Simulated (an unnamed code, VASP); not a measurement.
# One calculation of Li2CaO2, two programs

Contents of POSCAR:

```
Li2CaO2
1.0
    3.3597039113      0.0000000000      0.0000000000
   -1.6798519557      2.9095889364      0.0000000000
    0.0000000000      0.0000000000      5.4717747976
Li Ca O
2 1 2
Direct
    0.3333333333      0.6666666667      0.8839502270
    0.6666666667      0.3333333333      0.1160497730
    0.0000000000      0.0000000000      0.5000000000
    0.3333333333      0.6666666667      0.2437330843
    0.6666666667      0.3333333333      0.7562669157
```

Contents of INCAR.step1:

```
  PREC = Accurate
  ENCUT = 520
  EDIFF = 1E-5
  ISMEAR = 0
  SIGMA = 0.02
  LREAL = F
  LASPH = T
  NELM = 60
  ALGO = Normal
  ISIF = 2
  LWAVE = T
  NBANDS = 22
  GGA = PE
  KPAR = 2
```

INCAR.step2

```
  PREC = Accurate
  ENCUT = 520
  EDIFF = 1E-6
  ISMEAR = 0
  SIGMA = 0.02
  LREAL = F
  LASPH = T
  NELM = 60
  ALGO = Normal
  ISIF = 2
  LWAVE = F
  LCHARG = T
  GGA = PE
  LHFCALC = T
  HFSCREEN = 0.2079
  PRECFOCK = Fast
  LVHAR = T
  NBANDS = 22
  ISTART = 1
  KPAR = 2
```

The input KPOINTS:

```
regular mesh
0
Gamma
  6 6 4
```

Input for the unnamed code:

```yaml
crystal:
  lattice:
    - [3.3597039113, 0.0, 0.0]
    - [-1.6798519557, 2.9095889364, 0.0]
    - [0.0, 0.0, 5.4717747976]
  atoms:
    - { symbol: Li, position: [0.3333333333, 0.6666666667, 0.883950227] }
    - { symbol: Li, position: [0.6666666667, 0.3333333333, 0.116049773] }
    - { symbol: Ca, position: [0.0, 0.0, 0.5] }
    - { symbol: O, position: [0.3333333333, 0.6666666667, 0.2437330843] }
    - { symbol: O, position: [0.6666666667, 0.3333333333, 0.7562669157] }
basis:
  ecutwfc: 420
kpoints:
  mp_grid: { grid: [6, 6, 4] }
  band_path:
    path:
      - [[0.0, 0.0, 0.0], [0.5, 0.0, 0.0], [0.33333333, 0.33333333, 0.0], [0.0, 0.0, 0.0], [0.0, 0.0, 0.5], [0.5, 0.0, 0.5], [0.33333333, 0.33333333, 0.5], [0.0, 0.0, 0.5]]
      - [[0.5, 0.0, 0.5], [0.5, 0.0, 0.0]]
      - [[0.33333333, 0.33333333, 0.5], [0.33333333, 0.33333333, 0.0]]
    npoints: 4
hamiltonian:
  xc: hse06
scf:
  occupations: { method: gaussian, width: 0.02 }
output:
  forces: true
  stress: true
  eigenvalues: true
  populations: true
  dos: { projected: true, de: 0.02 }
  bader: false
```

Alike in both runs: task single point; functional HSE06; k mesh 6 × 6 × 4; occupations gaussian, width 0.02 eV; no spin polarisation.

```csv
,VASP,unnamed code
version,VASP 6.6.1,unnamed code
potentials or method,"VASP PAW PBE potentials, release 64 (Li_sv, Ca_sv, O)","scalar-relativistic, plane waves, PAW"
plane-wave cutoff (eV),520,420
valence electrons in the cell,28,28
```

The unnamed code gave:

| Item | Value |
| --- | --- |
| gap on the k mesh at the Fermi level (eV) | 6.35 |
| least direct gap on the mesh (eV) | 6.43 |
| rms of the force components (eV/Å) | 0.016 |

Question: What did VASP give for the same quantities?

Answer: gap on the k mesh at the Fermi level (eV): 6.34; least direct gap on the mesh (eV): 6.42; rms of the force components (eV/Å): 0.012.

Atom by atom the forces differ by 0.010 eV/Å (rms over components). The unnamed code's warnings: stress exchange threshold loose, stress scf threshold loose.

Noted on VASP's run: the cutoff is under 1.25 times that of the potentials, so the pressure is a little rough.

Time and hardware:

- unnamed code: 5.6 min of wall time on 1 thread of an Arm Neoverse V2, started by `dft run input.yaml --threads 1 --pin off --max-ram 2048MiB --backend cpu --events-out ev --progress --plain --runs-dir out`.

Each run was timed once on a shared host, so it is rough. A run may also have computed things that aren't shown. The unnamed code was a development build. These times show the scale of the cost.
